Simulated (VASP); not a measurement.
B2C: single point with PBE

Crystal: B2C.

```xyz
6
Lattice="-1.3692 1.3692 5.8890 1.3692 -1.3692 5.8890 1.3692 1.3692 -5.8890" Properties=species:S:1:pos:R:3 pbc="T T T"
B     1.3692    0.0000    5.1251
B     1.3692    0.0000    0.7639
B     0.0000    0.0000    3.7084
B     0.0000    0.0000    8.0695
C     0.0000    0.0000    0.0000
C     0.0000    1.3692    2.9445
```

| Quantity | Value |
| --- | --- |
| Program | VASP 6.6.1 |
| Task | single point |
| Functional | PBE |
| Potentials or basis | VASP PAW PBE potentials, release 64 (B, C) |
| Cutoff | 520 eV |
| k mesh | 16 × 16 × 16 |
| Occupations | gaussian, width 0.1 eV |
| Spin | no spin polarisation |

* Pressure: 0.1 GPa
* Largest force: 0.013 eV/Å
* Band gap on the k mesh: zero (bands 10 and 11 overlap by 5.72 eV)

Forces on the atoms (eV/Å):
```
B    0.000  0.000 -0.013
B    0.000  0.000  0.013
B    0.000  0.000  0.013
B    0.000  0.000 -0.013
C    0.000  0.000  0.000
C    0.000  0.000  0.000
```

Stress tensor (GPa, compression positive):
```
0.18 0.00 0.00
0.00 0.18 0.00
0.00 0.00 0.03
```

Levels at points of the mesh, in eV from the Fermi level:
```
           k point  band 8  band 9  band 10  band 11  band 12  band 13
(0.00, 0.00, 0.00)   -2.89   -2.44     3.54     4.70     4.70     5.61
(0.50, 0.00, 0.00)   -1.82   -1.73    -0.39     1.16     3.58     8.46
(0.50, 0.50, 0.00)   -4.02   -3.72    -3.72    -1.60    -1.60     5.34
(0.50, 0.50, 0.50)   -2.35    1.51     1.51     3.88     3.88     6.11
```

It took 24 min on 1 thread of AMD EPYC 7R43 64-Core Processor (Zen 3), with other jobs on the host, peak memory 0.41 GiB.
